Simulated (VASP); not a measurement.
AlN: single point with PBE

The system is AlN.

```
CELL_PARAMETERS angstrom
0.00000 2.20126 2.20126
2.20126 0.00000 2.20126
2.20126 2.20126 0.00000
ATOMIC_POSITIONS crystal
Al 0.00000 0.00000 0.00000
N 0.25000 0.25000 0.25000
```

```yaml
Program: VASP 6.6.1
Task: single point
Functional: PBE
Potentials_or_basis: VASP PAW PBE potentials, release 64 (Al, N)
Cutoff: 600 eV
k_mesh: 10 × 10 × 10
Occupations: gaussian, width 0.02 eV
Spin: no spin polarisation
```

```json
{
 "Pressure": "-0.3 GPa",
 "Band gap on the k mesh": "3.31 eV (least direct gap 3.99 eV)"
}
```

Levels at points of the mesh, in eV from the valence-band top:
| k point | band 1 | band 2 | band 3 | band 4 | band 5 | band 6 | band 7 | band 8 |
| --- | --- | --- | --- | --- | --- | --- | --- | --- |
| (0.00, 0.00, 0.00) | -14.85 | 0.00 | 0.00 | 0.00 | 3.99 | 12.33 | 12.33 | 12.33 |
| (0.50, 0.00, 0.00) | -12.87 | -5.76 | -0.48 | -0.48 | 7.17 | 9.70 | 11.00 | 11.00 |
| (0.50, 0.50, 0.00) | -12.25 | -4.83 | -1.75 | -1.75 | 3.31 | 8.47 | 13.64 | 15.44 |

Wall time 16 s on 1 thread of Intel Xeon 8481C (shared host), peak memory 0.15 GiB.

A k mesh can miss the band edges.
